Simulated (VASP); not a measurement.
# CdS (F-43m) in VASP: settings compared

The runs below take CdS through elastic constants, vibrations by perturbation theory, with PBE, r2SCAN+D3(BJ), PBEsol.

Everything below comes from runs of VASP 6.6.1. Logs are shortened: lines on timing, memory, paths and dates and some standing lists are left out, and cuts for length are marked.

**1. The cell of the first run**

Symmetry: F-43m, No. 216, cubic system. The conventional cell has a = 5.833 Å, b = 5.833 Å, c = 5.833 Å, α = 90.00°, β = 90.00°, γ = 90.00°. Within 3.3 Å of Cd (site symmetry -43m) lie 4 S at 2.53 Å. S (site symmetry -43m) has 4 Cd at 2.53 Å within 3.3 Å.

**2. Elastic constants, PBE**

File INCAR:

```
ALGO = Normal
EDIFF = 1E-8
ENCUT = 600
GGA = PE
IBRION = 6
ISIF = 3
ISMEAR = -1
LASPH = True
LCHARG = True
LREAL = False
LWAVE = False
NELM = 100
NFREE = 2
NSW = 1
POTIM = 0.015
PREC = Accurate
SIGMA = 0.05
```

File KPOINTS:

```
k-points
0
Gamma
  6 6 6
```

File POSCAR:

```
CdS
1.0
    0.0000000000      2.9165000000      2.9165000000
    2.9165000000      0.0000000000      2.9165000000
    2.9165000000      2.9165000000      0.0000000000
Cd S
1 1
Direct
    0.0000000000      0.0000000000      0.0000000000
    0.7500000000      0.7500000000      0.7500000000
```

Potentials or basis: VASP PAW PBE potentials, release 64 (Cd, S).

Launch:

```bash
> cat potpaw_PBE.64/Cd/POTCAR potpaw_PBE.64/S/POTCAR > POTCAR
> mpirun -np 1 vasp_std > vasp.out
```

OUTCAR:

```text
EDIFF = 1E-8
   ENCUT = 600
   GGA = PE
   IBRION = 6
   ISIF = 3
   ISMEAR = -1
   LASPH = True
   LREAL = False
   NELM = 100
   NFREE = 2
   NSW = 1
   POTIM = 0.015
   PREC = Accurate

 ion  position               nearest neighbor table
   1  0.000  0.000  0.000-   2 2.53   2 2.53   2 2.53   2 2.53
   2  0.750  0.750  0.750-   1 2.53   1 2.53   1 2.53   1 2.53

  LATTYP: Found a face centered cubic cell.
 ALAT       =     5.8330000000

  Lattice vectors:

 A1 = (   0.0000000000,   2.9165000000,   2.9165000000)
 A2 = (   2.9165000000,   0.0000000000,   2.9165000000)
 A3 = (   2.9165000000,   2.9165000000,   0.0000000000)

Analysis of symmetry for initial positions (statically):
=====================================================================
 Subroutine PRICEL returns:
 Original cell was already a primitive cell.

 Routine SETGRP: Setting up the symmetry group for a
 face centered cubic supercell.

 Subroutine GETGRP returns: Found 24 space group operations
 (whereof 24 operations were pure point group operations)
 out of a pool of 48 trial point group operations.

The static configuration has the point symmetry T_d .

Analysis of symmetry for dynamics (positions and initial velocities):
=====================================================================
 Subroutine PRICEL returns:
 Original cell was already a primitive cell.

 Routine SETGRP: Setting up the symmetry group for a
 face centered cubic supercell.

 Subroutine GETGRP returns: Found 24 space group operations
 (whereof 24 operations were pure point group operations)
 out of a pool of 48 trial point group operations.

The dynamic configuration has the point symmetry T_d .

 Subroutine INISYM returns: Found 24 space group operations
 (whereof 24 operations are pure point group operations),
 and found     1 'primitive' translations

----------------------------------------------------------------------------------------

                                     Primitive cell

  volume of cell :      49.6153

  direct lattice vectors                    reciprocal lattice vectors
     0.000000000  2.916500000  2.916500000    -0.171438368  0.171438368  0.171438368
     2.916500000  0.000000000  2.916500000     0.171438368 -0.171438368  0.171438368
     2.916500000  2.916500000  0.000000000     0.171438368  0.171438368 -0.171438368

  length of vectors
     4.124553855  4.124553855  4.124553855     0.296939964  0.296939964  0.296939964

  position of ions in fractional coordinates (direct lattice)
     0.000000000  0.000000000  0.000000000
     0.750000000  0.750000000  0.750000000

  ion indices of the primitive-cell ions
   primitive index   ion index
                 1           1
                 2           2

----------------------------------------------------------------------------------------

 KPOINTS: k-points

Automatic generation of k-mesh.
 Grid dimensions read from file:
 generate k-points for:    6    6    6

 Generating k-lattice:

  Cartesian coordinates                     Fractional coordinates (reciprocal lattice)
    -0.028573061  0.028573061  0.028573061     0.166666667  0.000000000  0.000000000
     0.028573061 -0.028573061  0.028573061     0.000000000  0.166666667  0.000000000
     0.028573061  0.028573061 -0.028573061     0.000000000  0.000000000  0.166666667

  Length of vectors
     0.049489994  0.049489994  0.049489994

  Shift w.r.t. Gamma in fractional coordinates (k-lattice)
     0.000000000  0.000000000  0.000000000

 Subroutine IBZKPT returns following result:
 ===========================================

 Found     16 irreducible k-points:

 Following reciprocal coordinates:
            Coordinates               Weight
  0.000000  0.000000  0.000000      1.000000
  0.166667  0.000000  0.000000      8.000000
  0.333333  0.000000  0.000000      8.000000
  0.500000  0.000000  0.000000      4.000000
  0.166667  0.166667  0.000000      6.000000
  0.333333  0.166667  0.000000     24.000000
[... 47 lines left out ...]
     AMIX     =   0.40;   BMIX     =  1.00
     AMIX_MAG =   1.60;   BMIX_MAG =  1.00
  volume/ion in A,a.u.               =      24.81       167.41
  Fermi-wavevector in a.u.,A,eV,Ry     =   1.167599  2.206442 18.548649  1.363287
  Thomas-Fermi vector in A             =   2.304097
   LORBIT       =      0    0 simple, 1 ext, 2 COOP (PROOUT), +10 PAW based schemes
   GGA     = PE    functional components
   LHFCALC =     F    Hartree Fock is set to
   AEXX    =    0.0000 exact exchange contribution
   IVDW    =     0    specifies the selected vdW correction
   LEPSILON=     F    determine dielectric tensor
   LRPA    =     F    only Hartree local field effects (RPA)
 finite differences with symmetry
 non-spin polarized calculation
  energy-cutoff  :      600.00
  volume of cell :       49.62
 maximum number of plane-waves:      1676
 NGX is ok and might be reduce to    36
   NGX = 17   NGY = 17   NGZ = 17

--------------------------------------- Ionic step        1  -------------------------------------------

 number of electron      17.9999999 magnetization

 Free energy of the ion-electron system (eV)
  ---------------------------------------------------
  ext. energy  EPLUGINS =         0.00000000
  ---------------------------------------------------
  free energy    TOTEN  =        -6.11897150 eV

  energy without entropy =       -6.11897128  energy(sigma->0) =       -6.11897139

------------------------ aborting loop because EDIFF is reached ----------------------------------------

  FORCE on cell =-STRESS in cart. coord.  units (eV):
  Direction    XX          YY          ZZ          XY          YZ          ZX
  --------------------------------------------------------------------------------------
  -------------------------------------------------------------------------------------
  Total        0.9857972      0.9857972      0.9857972      0.0000000      0.0000000      0.0000000
  in kB       31.8333423     31.8333423     31.8333423      0.0000000      0.0000000      0.0000000
  external PRESSURE =      31.8333423 kB  Pullay stress =       0.0000000 kB
[... 89 lines left out ...]
  FREE ENERGIE OF THE ION-ELECTRON SYSTEM (eV)
  ---------------------------------------------------
  free  energy   TOTEN  =        -6.1014314141 eV

  energy  without entropy=       -6.1014312479  energy(sigma->0) =       -6.10143133

[... ionic steps 4 to 14 ...]

--------------------------------------- Ionic step       15  -------------------------------------------

 number of electron      18.0000001 magnetization

------------------------ aborting loop because EDIFF is reached ----------------------------------------
[... 67 lines left out ...]
--------------------------------------- Ionic step       17  -------------------------------------------

 number of electron      17.9999999 magnetization

 Free energy of the ion-electron system (eV)
  ---------------------------------------------------
  ext. energy  EPLUGINS =         0.00000000
  ---------------------------------------------------
  free energy    TOTEN  =        -6.11838128 eV

  energy without entropy =       -6.11838106  energy(sigma->0) =       -6.11838117

 E-fermi :   1.9206     XC(G=0):  -9.1487

 val. band max:        1.3203729417   @ k =   0.0000   0.0000   0.0000
 cond. band min:       2.4654253005   @ k =   0.0000   0.0000   0.0000
 fundamental gap:      1.1450523589
 Fermi energy:         1.9205589264

 k-point     1 :       0.0000    0.0000    0.0000
  band No.  band energies     occupation
      1     -11.0533      2.00000
      2      -6.4252      2.00000
      3      -6.4145      2.00000
      4      -6.4040      2.00000
      5      -5.9350      2.00000
      6      -5.9349      2.00000
      7       1.3116      1.99999
      8       1.3165      1.99999
      9       1.3204      1.99999
     10       2.4654      0.00004
     11       7.8572      0.00000
     12       7.8616      0.00000
     13       7.8670      0.00000
[... 354 lines left out ...]
  band No.  band energies     occupation
      1     -10.5947      2.00000
      2      -6.2702      2.00000
      3      -6.2267      2.00000
      4      -5.9693      2.00000
      5      -5.8903      2.00000
      6      -5.5390      2.00000
      7      -2.8048      2.00000
      8      -0.2069      2.00000
      9       0.2635      2.00000
     10       5.2254      0.00000
     11       7.3417      0.00000
     12       8.8876      0.00000
     13       8.9789      0.00000

 [... further k-points ...]

------------------------ aborting loop because EDIFF is reached ----------------------------------------

  FORCE on cell =-STRESS in cart. coord.  units (eV):
  Direction    XX          YY          ZZ          XY          YZ          ZX
  --------------------------------------------------------------------------------------
  -------------------------------------------------------------------------------------
  Total        0.9861565      0.9884998      0.9884998      0.0000000     -0.1084853      0.0000000
  in kB       31.8449426     31.9206128     31.9206128      0.0000000     -3.5032064      0.0000000
  external PRESSURE =      31.8953894 kB  Pullay stress =       0.0000000 kB
[... 17 lines left out ...]
  FREE ENERGIE OF THE ION-ELECTRON SYSTEM (eV)
  ---------------------------------------------------
  free  energy   TOTEN  =        -6.1183812779 eV

  energy  without entropy=       -6.1183810607  energy(sigma->0) =       -6.11838117

 INTERNAL STRAIN TENSORS FROM STRAINED CELLS
 ============================================

 INTERNAL STRAIN TENSOR FOR ION    1 for displacements in x,y,z  (eV/Angst):
          X           Y           Z          XY          YZ          ZX
  --------------------------------------------------------------------------------
  x    -0.00000    -0.00000     0.00000     0.00000    -7.21698    -0.00000
  y     0.00000    -0.00000     0.00000     0.00000    -0.00000    -7.21704
  z     0.00000    -0.00000    -0.00000    -7.21783     0.00000    -0.00000

 INTERNAL STRAIN TENSORS FROM DISPLACED ATOMS
 ============================================

 INTERNAL STRAIN TENSOR FOR ION    1 for displacements in x,y,z  (eV/Angst):
          X           Y           Z          XY          YZ          ZX
  --------------------------------------------------------------------------------
  x    -0.00000     0.00000     0.00000     0.00000    -7.22541     0.00000
  y     0.00000    -0.00000     0.00000     0.00000     0.00000    -7.22541
  z     0.00000     0.00000    -0.00000    -7.22541     0.00000     0.00000

 INTERNAL STRAIN TENSOR FOR ION    2 for displacements in x,y,z  (eV/Angst):
          X           Y           Z          XY          YZ          ZX
  --------------------------------------------------------------------------------
  x     0.00000     0.00000     0.00000     0.00000     7.22524     0.00000
  y     0.00000     0.00000     0.00000     0.00000     0.00000     7.22524
  z     0.00000     0.00000     0.00000     7.22524     0.00000     0.00000

 Eigenvectors and eigenvalues of the dynamical matrix
 ----------------------------------------------------

   1 f  =    7.163953 THz    45.012445 2PiTHz  238.963752 cm-1    29.627716 meV
             X         Y         Z           dx          dy          dz
      0.000000  0.000000  0.000000     0.470771    0.000000    0.000000
      4.374750  4.374750  4.374750    -0.882256    0.000000    0.000000
[... 21 lines left out ...]
   6 f/i=    0.002761 THz     0.017349 2PiTHz    0.092103 cm-1     0.011419 meV
             X         Y         Z           dx          dy          dz
      0.000000  0.000000  0.000000     0.200499    0.838138   -0.188942
      4.374750  4.374750  4.374750     0.106986    0.447230   -0.100820

--------------------------------------------------------------------------------------------------------

 ELASTIC MODULI CONTR FROM IONIC RELAXATION (kBar)
 Direction    XX          YY          ZZ          XY          YZ          ZX
 --------------------------------------------------------------------------------
 XX          -0.0000      0.0000      0.0000      0.0000     -0.0000      0.0000
 YY           0.0000     -0.0000     -0.0000      0.0000      0.0000     -0.0000
 ZZ           0.0000     -0.0000     -0.0000     -0.0000      0.0000      0.0000
 XY           0.0000      0.0000     -0.0000   -321.9397     -0.0000      0.0000
 YZ          -0.0000      0.0000      0.0000     -0.0000   -321.9397     -0.0000
 ZX           0.0000     -0.0000      0.0000      0.0000     -0.0000   -321.9397
 --------------------------------------------------------------------------------

 TOTAL ELASTIC MODULI (kBar)
 Direction    XX          YY          ZZ          XY          YZ          ZX
 --------------------------------------------------------------------------------
 XX         753.6560    590.9469    590.9469      0.0000     -0.0000     -0.0000
 YY         590.9469    753.6560    590.9469      0.0000      0.0000     -0.0000
 ZZ         590.9469    590.9469    753.6560     -0.0000      0.0000      0.0000
 XY           0.0000      0.0000     -0.0000    237.8203     -0.0000      0.0000
 YZ          -0.0000      0.0000      0.0000     -0.0000    237.8203     -0.0000
 ZX          -0.0000     -0.0000      0.0000      0.0000     -0.0000    237.8203
 --------------------------------------------------------------------------------
```

Run time: 13 min. Hardware: 1 thread of Intel Xeon 8259CL, shared host; peak memory 0.28 GiB.

What came out:

```yaml
Elastic_constants_C11_C12_C44: 79, 62, 24 GPa
Voigt_bulk_modulus: 68 GPa
Highest_phonon_frequency_at_Γ_LO-TO_splitting_left_out: 239 cm⁻¹
```

Phonon frequencies in cm⁻¹ (negative: imaginary):
| q point | frequencies |
| --- | --- |
| (0.000, 0.000, 0.000) | 0 0 0 239 239 239 |

Elastic tensor in Voigt notation (GPa, in the Cartesian axes of the cell as first typed):
```
79 62 62  0  0  0
62 79 62  0  0  0
62 62 79  0  0  0
 0  0  0 24  0  0
 0  0  0  0 24  0
 0  0  0  0  0 24
```

Clamped-ion elastic tensor (GPa):
```
79 62 62  0  0  0
62 79 62  0  0  0
62 62 79  0  0  0
 0  0  0 56  0  0
 0  0  0  0 56  0
 0  0  0  0  0 56
```

Note on the elastic constants: the cell is under a pressure of 3.2 GPa, the mean of the first three numbers on the first "in kB" line of OUTCAR. By convention, VASP's IBRION = 6 tables give the curvature of the energy in logarithmic strain, while the moduli and stability follow from the slopes of stress against strain. In a stressed cell the two differ by the pressure in the nine constants of the upper-left block (C11, C12, …, C33). So 3.2 GPa was added to those nine, and the others, such as C44, are unchanged. That makes C11 79 GPa in place of 75, and the Voigt bulk modulus 68 GPa in place of 65. The table in the OUTCAR excerpt is as VASP printed it.

Caveat: the cell is under stress, which shifts elastic constants.

**3. Elastic constants, r2SCAN+D3(BJ)**

File INCAR:

```
ALGO     = Normal         # electronic algorithm
EDIFF    = 1E-8           # SCF threshold, eV
ENCUT    = 550            # plane-wave cutoff, eV
GGA_COMPAT= False        
IBRION   = 6              # ionic algorithm
ISIF     = 3              # what is computed and relaxed
ISMEAR   = 0              # smearing method
IVDW     = 12             # dispersion correction
LASPH    = True           # aspherical terms in the spheres
LCHARG   = False          # write CHGCAR
LMIXTAU  = True         
LREAL    = False          # projectors in reciprocal space
LWAVE    = False          # write WAVECAR
METAGGA  = R2SCAN         # meta-GGA
NBANDS   = 16             # bands
NELM     = 120            # most SCF steps
NFREE    = 2            
NSW      = 1              # ionic steps
POTIM    = 0.015          # step
PREC     = Accurate       # precision mode
SIGMA    = 0.01           # smearing width, eV
VDW_A1   = 0.49484001   
VDW_A2   = 5.73083694   
VDW_S6   = 1.0          
VDW_S8   = 0.78981345
```

File KPOINTS:

```
k-points
0
Gamma
  5 5 5
```

Edit POSCAR of step 2 so:

```diff
@@ -9,2 +9,2 @@
     0.0000000000      0.0000000000      0.0000000000
-    0.7500000000      0.7500000000      0.7500000000
+    0.2500000000      0.2500000000      0.2500000000
```

Potentials or basis: VASP PAW PBE potentials, release 64 (Cd, S).

Launch:

```bash
> cat potpaw_PBE.64/Cd/POTCAR potpaw_PBE.64/S/POTCAR > POTCAR
> mpirun -np 1 vasp_std > vasp.out
```

Wall time 16 min (1 thread of Intel Xeon Platinum 8375C at 2.90GHz (Ice Lake), shared host); peak memory 0.24 GiB.

The run converged. Its results:

| Property | Result |
| --- | --- |
| Elastic constants C11, C12, C44 | 78, 61, 25 GPa |
| Voigt bulk modulus | 67 GPa |
| Highest phonon frequency at Γ, LO-TO splitting left out | 240 cm⁻¹ |
| Dispersion energy per atom | -0.148 eV |

Phonon frequencies in cm⁻¹ (negative: imaginary):
| q point | frequencies |
| --- | --- |
| (0.000, 0.000, 0.000) | 0 0 0 240 240 240 |

Elastic tensor in Voigt notation (GPa, in the Cartesian axes of the cell as first typed):
```
78 61 61  0  0  0
61 78 61  0  0  0
61 61 78  0  0  0
 0  0  0 25  0  0
 0  0  0  0 25  0
 0  0  0  0  0 25
```

Clamped-ion elastic tensor (GPa):
```
78 61 61  0  0  0
61 78 61  0  0  0
61 61 78  0  0  0
 0  0  0 58  0  0
 0  0  0  0 58  0
 0  0  0  0  0 58
```

Note on the elastic constants: here the cell is under a pressure of 0.85 GPa, so 0.85 GPa was added to the nine constants of the upper-left block (C11, C12, …, C33). That makes C11 78 GPa in place of 77, and the Voigt bulk modulus 67 GPa in place of 66.

Caveat: the k points lie up to 0.37 Å⁻¹ apart; the PAW data sets were made with another functional, which shifts forces and pressure a little.

(Part 1 of 2 ends here.)
